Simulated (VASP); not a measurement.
# Mn (P6_3/mmc) in VASP: further runs

Runs on Mn. Level: PBEsol. Tasks: single point.

Everything below comes from runs of VASP 6.6.1. Logs are shortened: lines on timing, memory, paths and dates and some standing lists are left out, and cuts for length are marked.

## Step 1: The cell of the first run

The structure is hexagonal, space group P6_3/mmc (No. 194). The conventional cell has a = 2.484 Å, b = 2.484 Å, c = 4.087 Å, α = 90.00°, β = 90.00°, γ = 120.00°. Within 3.3 Å of Mn (site symmetry -6m2) lie 12 Mn at 2.48 to 2.50 Å.

## Step 2: Single point, PBEsol (strain +0.000 along x and y, +0.015 along z)

Contents of INCAR:

```
SYSTEM = Mn
ALGO     = Fast           ! electronic algorithm
EDIFF    = 1E-6           ! SCF threshold, eV
ENCUT    = 520            ! plane-wave cutoff, eV
GGA      = PS             ! functional
ISIF     = 2              ! what is computed and relaxed
ISMEAR   = 0              ! smearing method
LASPH    = .True.         ! aspherical terms in the spheres
LCHARG   = .False.        ! write CHGCAR
LREAL    = .False.        ! projectors in reciprocal space
LWAVE    = .False.        ! write WAVECAR
NBANDS   = 20             ! bands
NELM     = 100            ! most SCF steps
PREC     = Accurate       ! precision mode
SIGMA    = 0.15           ! smearing width, eV
```

Contents of KPOINTS:

```
k-points
0
Gamma
  21 21 12
  0 0 0
```

Contents of POSCAR:

```
Mn
1.0
    2.4836457705      0.0000000000      0.0000000000
   -1.2418228852      2.1509003313      0.0000000000
    0.0000000000      0.0000000000      4.0865879250
Mn
2
Direct
    0.6666666667      0.3333333333      0.7500000000
    0.3333333333      0.6666666667      0.2500000000
```

Potentials or basis: VASP PAW PBE potentials, release 64 (Mn_pv).

Launch:

```sh
$ cat potpaw_PBE.64/Mn_pv/POTCAR > POTCAR
$ mpirun -np 1 vasp_std > vasp.out
```

OUTCAR:

```text
SYSTEM = Mn
   EDIFF = 1E-6
   ENCUT = 520
   GGA = PS
   ISIF = 2
   ISMEAR = 0
   LASPH = .True.
   LREAL = .False.
   NELM = 100
   PREC = Accurate

 ion  position               nearest neighbor table
   1  0.667  0.333  0.750-   2 2.50   2 2.50   2 2.50   2 2.50   2 2.50   2 2.50
   2  0.333  0.667  0.250-   1 2.50   1 2.50   1 2.50   1 2.50   1 2.50   1 2.50

  LATTYP: Found a hexagonal cell.
 ALAT       =     2.4836457705
 C/A-ratio  =     1.6453988622

  Lattice vectors:

 A1 = (   2.4836457705,   0.0000000000,   0.0000000000)
 A2 = (  -1.2418228852,   2.1509003313,   0.0000000000)
 A3 = (   0.0000000000,   0.0000000000,   4.0865879250)

Analysis of symmetry for initial positions (statically):
=====================================================================
 Subroutine PRICEL returns:
 Original cell was already a primitive cell.

 Routine SETGRP: Setting up the symmetry group for a
 hexagonal supercell.

 Subroutine GETGRP returns: Found 24 space group operations
 (whereof 12 operations were pure point group operations)
 out of a pool of 24 trial point group operations.

The static configuration has the point symmetry D_3d.
 The point group associated with its full space group is D_6h.

Analysis of symmetry for dynamics (positions and initial velocities):
=====================================================================
 Subroutine PRICEL returns:
 Original cell was already a primitive cell.

 Routine SETGRP: Setting up the symmetry group for a
 hexagonal supercell.

 Subroutine GETGRP returns: Found 24 space group operations
 (whereof 12 operations were pure point group operations)
 out of a pool of 24 trial point group operations.

The dynamic configuration has the point symmetry D_3d.
 The point group associated with its full space group is D_6h.

 Subroutine INISYM returns: Found 24 space group operations
 (whereof 12 operations are pure point group operations),
 and found     1 'primitive' translations

----------------------------------------------------------------------------------------

                                     Primitive cell

  volume of cell :      21.8309

  direct lattice vectors                    reciprocal lattice vectors
     2.483645770  0.000000000  0.000000000     0.402633907  0.232460795  0.000000000
    -1.241822885  2.150900331  0.000000000     0.000000000  0.464921589  0.000000000
     0.000000000  0.000000000  4.086587925     0.000000000  0.000000000  0.244702920
[... 76 lines left out ...]
   ISTART =      0    job   : 0-new  1-cont  2-samecut
   ICHARG =      2    charge: 1-file 2-atom 10-const
   ISPIN  =      1    spin polarized calculation?
   LNONCOLLINEAR =      F non collinear calculations
   LSORBIT =      F    spin-orbit coupling
   LASPH  =      T    aspherical Exc in radial PAW
   ENCUT  =  520.0 eV  38.22 Ry    6.18 a.u.   4.62  4.62  7.60*2*pi/ulx,y,z
   NELM   =    100;   NELMIN=  2; NELMDL= -5     # of ELM steps
   EDIFF  = 0.1E-05   stopping-criterion for ELM
   LREAL  =      F    real-space projection
   EDIFFG = 0.1E-04   stopping-criterion for IOM
   NSW    =      0    number of steps for IOM
   IBRION =     -1    ionic relax: 0-MD 1-quasi-New 2-CG
   NFREE  =      0    steps in history (QN), initial steepest desc. (CG)
   ISIF   =      2    stress and relaxation
   ISYM   =      2    0-nonsym 1-usesym 2-fastsym
   POTIM  = 0.5000    time-step for ionic-motion
   TEBEG  =    0.0;   TEEND  =   0.0 temperature during run
   PSTRESS=    0.0 pullay stress
   NELECT =      26.0000    total number of electrons
   NUPDOWN=      -1.0000    fix difference up-down
   EMIN   =  10.00;   EMAX   =-10.00  energy-range for DOS
   EFERMI =   0.00;   METHOD = LEGACY
   ISMEAR =     0;   SIGMA  =   0.15  broadening in eV -4-tet -1-fermi 0-gaus
   EFERMI_NEDOS =   21; number of points for ismear=-14 and -15
   IALGO  =     68    algorithm
   IMIX   =      4    mixing-type and parameters
     AMIX     =   0.40;   BMIX     =  1.00
     AMIX_MAG =   1.60;   BMIX_MAG =  1.00
  volume/ion in A,a.u.               =      10.92        73.66
  Fermi-wavevector in a.u.,A,eV,Ry     =   1.735304  3.279250 40.970973  3.011282
  Thomas-Fermi vector in A             =   2.808935
   LORBIT       =      0    0 simple, 1 ext, 2 COOP (PROOUT), +10 PAW based schemes
   GGA     = PS    functional components
   LHFCALC =     F    Hartree Fock is set to
   AEXX    =    0.0000 exact exchange contribution
   IVDW    =     0    specifies the selected vdW correction
   LEPSILON=     F    determine dielectric tensor
   LRPA    =     F    only Hartree local field effects (RPA)
 non-spin polarized calculation
 RMM-DIIS sequential band-by-band and
 Gauss-broadening in eV      SIGMA  =   0.15
  energy-cutoff  :      520.00
  volume of cell :       21.83
 maximum number of plane-waves:       606
   NGX =  9   NGY =  9   NGZ = 15

 number of electron      26.0000030 magnetization

 Free energy of the ion-electron system (eV)
  ---------------------------------------------------
  ext. energy  EPLUGINS =         0.00000000
  ---------------------------------------------------
  free energy    TOTEN  =       -19.36564502 eV

  energy without entropy =      -19.33407422  energy(sigma->0) =      -19.34985962

 E-fermi :   9.9899     XC(G=0): -14.0929

 val. band max:        9.9894843428   @ k =   0.2857   0.1905   0.5000
 cond. band min:       9.9908899318   @ k =   0.4286   0.0000   0.1667
 fundamental gap:      0.0014055890
 Fermi energy:         9.9899359634

 k-point     1 :       0.0000    0.0000    0.0000
  band No.  band energies     occupation
      1     -38.1151      2.00000
      2     -37.4665      2.00000
      3     -37.4665      2.00000
      4     -37.3985      2.00000
      5     -37.3744      2.00000
      6     -37.3744      2.00000
[... 541 lines left out ...]
     19      18.9998      0.00000
     20      25.0512      0.00000

 [... further k-points ...]
[... 5 lines left out ...]
  --------------------------------------------------------------------------------------
  -------------------------------------------------------------------------------------
  Total       -1.8202940     -1.8202940     -2.6175190     -0.0000000      0.0000000      0.0000000
  in kB     -133.5922688   -133.5922688   -192.1010023     -0.0000000      0.0000000      0.0000000
  external PRESSURE =    -153.0951800 kB  Pullay stress =       0.0000000 kB

 VOLUME and BASIS-vectors are now :
 -----------------------------------------------------------------------------
  energy-cutoff  :      520.00
  volume of cell :       21.83
      direct lattice vectors                 reciprocal lattice vectors
     2.483645770  0.000000000  0.000000000     0.402633907  0.232460795  0.000000000
    -1.241822885  2.150900331  0.000000000     0.000000000  0.464921589  0.000000000
     0.000000000  0.000000000  4.086587925     0.000000000  0.000000000  0.244702920

 POSITION                                       TOTAL-FORCE (eV/Angst)
 -----------------------------------------------------------------------------------
      1.24182      0.71697      3.06494        -0.000000     -0.000000      0.000000
     -0.00000      1.43393      1.02165         0.000000      0.000000      0.000000
 -----------------------------------------------------------------------------------
    total drift:                               -0.000000      0.000000     -0.000000

  FREE ENERGIE OF THE ION-ELECTRON SYSTEM (eV)
  ---------------------------------------------------
  free  energy   TOTEN  =       -19.3656450249 eV

  energy  without entropy=      -19.3340742156  energy(sigma->0) =      -19.34985962
```

stdout:

```text
POSCAR found type information on POSCAR Mn
 POSCAR found :  1 types and       2 ions
 scaLAPACK will be used
 -----------------------------------------------------------------------------
|                                                                             |
|                                                                             |
|     You enforced a specific xc type in the INCAR file but a different       |
|     I HOPE YOU KNOW WHAT YOU ARE DOING!                                     |
|                                                                             |
 -----------------------------------------------------------------------------

 LDA part: xc-table for (Slater+PW92), standard interpolation
 POSCAR, INCAR and KPOINTS ok, starting setup
 FFT: planning ... GRIDC
 FFT: planning ... GRID_SOFT
 FFT: planning ... GRID
 WAVECAR not read
 entering main loop
```

Run time: 2.8 min. Hardware: 1 thread of Intel Xeon Platinum 8375C at 2.90GHz (Ice Lake), shared host; peak memory 0.22 GiB.

Results:

```
Free energy            : -19.3656 eV
Pressure               : -15.3 GPa
Band gap on the k mesh : zero (band 13 reaches 10.95 eV, above the bottom of band 14 at 9.02 eV)
```

Stress tensor (GPa, compression positive):
```
-13.36   0.00   0.00
  0.00 -13.36   0.00
  0.00   0.00 -19.21
```

Caveat: the cell differs from its parent crystal (strain +0.000 along x and y, +0.015 along z); the PAW data sets were made with another functional, which shifts forces and pressure a little; the run has no spin polarisation. Spin polarisation is off, so any magnetic state and its effect on volume and gap are missing.

## Step 3: Single point, PBEsol (strain +0.000 along x and y, +0.030 along z)

Contents of INCAR:

```
SYSTEM = Mn
ALGO = Fast
EDIFF = 1E-6
ENCUT = 520
GGA = PS
ISIF = 2
ISMEAR = 0
LASPH = .True.
LCHARG = .False.
LREAL = .False.
LWAVE = .False.
NBANDS = 20
NELM = 60
PREC = Accurate
SIGMA = 0.15
```

KPOINTS is that of step 2.

POSCAR, as its differences from that of step 2:

```diff
@@ -4,3 +4,3 @@
    -1.2418228852      2.1509003313      0.0000000000
-    0.0000000000      0.0000000000      4.0865879250
+    0.0000000000      0.0000000000      4.1469808500
 Mn
```

Potentials or basis: VASP PAW PBE potentials, release 64 (Mn_pv).

Launch:

```sh
$ cat potpaw_PBE.64/Mn_pv/POTCAR > POTCAR
$ mpirun -np 1 vasp_std > vasp.out
```

Wall time 2.6 min (1 thread of Intel Xeon Platinum 8375C at 2.90GHz (Ice Lake), shared host); peak memory 0.22 GiB.

Results (log left out):

* Free energy: -19.3209 eV
* Pressure: -18.6 GPa
* Band gap on the k mesh: zero (band 13 reaches 10.73 eV, above the bottom of band 14 at 8.87 eV)

Stress tensor (GPa, compression positive):
```
-15.21   0.00   0.00
  0.00 -15.21   0.00
  0.00   0.00 -25.47
```

Levels at points of the mesh, in eV from the Fermi level:
| k point | band 10 | band 11 | band 12 | band 13 | band 14 | band 15 | band 16 | band 17 |
| --- | --- | --- | --- | --- | --- | --- | --- | --- |
| (0.00, 0.00, 0.00) | -0.90 | -0.90 | -0.50 | -0.50 | 0.16 | 0.16 | 0.30 | 1.51 |
| (0.00, 0.00, 0.50) | -1.65 | -0.94 | -0.94 | -0.94 | -0.94 | 1.11 | 1.11 | 1.11 |

Caveat: the cell differs from its parent crystal (strain +0.000 along x and y, +0.030 along z); the PAW data sets were made with another functional, which shifts forces and pressure a little; the run has no spin polarisation. Spin polarisation is off, so any magnetic state and its effect on volume and gap are missing.

(Continued in part 2 of 2.)
